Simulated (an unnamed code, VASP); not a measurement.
# PbS: VASP beside the unnamed code

```xyz
2
Lattice="0.0000 2.9650 2.9947 2.9650 0.0000 2.9947 2.9650 2.9650 0.0000" Properties=species:S:1:pos:R:3 pbc="T T T"
Pb    0.0000    0.0000    0.0000
S     2.9650    2.9650    2.9947
```

Change from the starting cell: zz strain of +1 %, PAW files.

Alike in both runs: task electric field gradients; functional LDA; k mesh 7 × 7 × 7; occupations fermi-dirac, width 0.01 eV; no spin polarisation.

|  | VASP | unnamed code |
| --- | --- | --- |
| version | VASP 6.6.1 | unnamed code |
| potentials or method | VASP PAW LDA potentials, release 64 (Pb_d, S) | PAW with the unnamed code's default frozen-core files, scalar-relativistic |
| plane-wave cutoff (eV) | 400 | 420 |
| valence electrons in the cell | 20 | 20 |

|  | VASP | unnamed code | unnamed code less VASP |
| --- | --- | --- | --- |
| gap on the k mesh at the Fermi level (eV) | 0.88 | 0.89 | +0.007 |
| pressure (GPa) | -3.1 | -3.1 | -0.04 |
| traceless stress, the component that is largest in VASP (GPa) | -0.74 | -0.73 | +0.007 |
| size of Vzz on the site where it differs most (V/Å²) | 29.0 | 31.0 | +2.01 |

LDA's correlation is that of Perdew and Zunger in VASP and of Perdew and Wang (1992) in the unnamed code.

Neither program's run includes spin-orbit coupling.

Cost of the runs:

|  | VASP | unnamed code |
| --- | --- | --- |
| wall time | not given | 2.2 s |
| run on | 1 core | 1 thread |
| processor | Intel Xeon 8259CL | Intel Xeon 6975P-C (Granite Rapids) |
| launch command | `mpirun -np 1 vasp_std > vasp.out` | `dft run input.yaml --threads 1 --pin off --max-ram 3072MiB --backend cpu --events-out ev --progress --plain --runs-dir out` |

Each run was timed once on a shared host, so it is rough. A run may also have computed things that aren't shown. The unnamed code was a development build. These times show the scale of the cost.
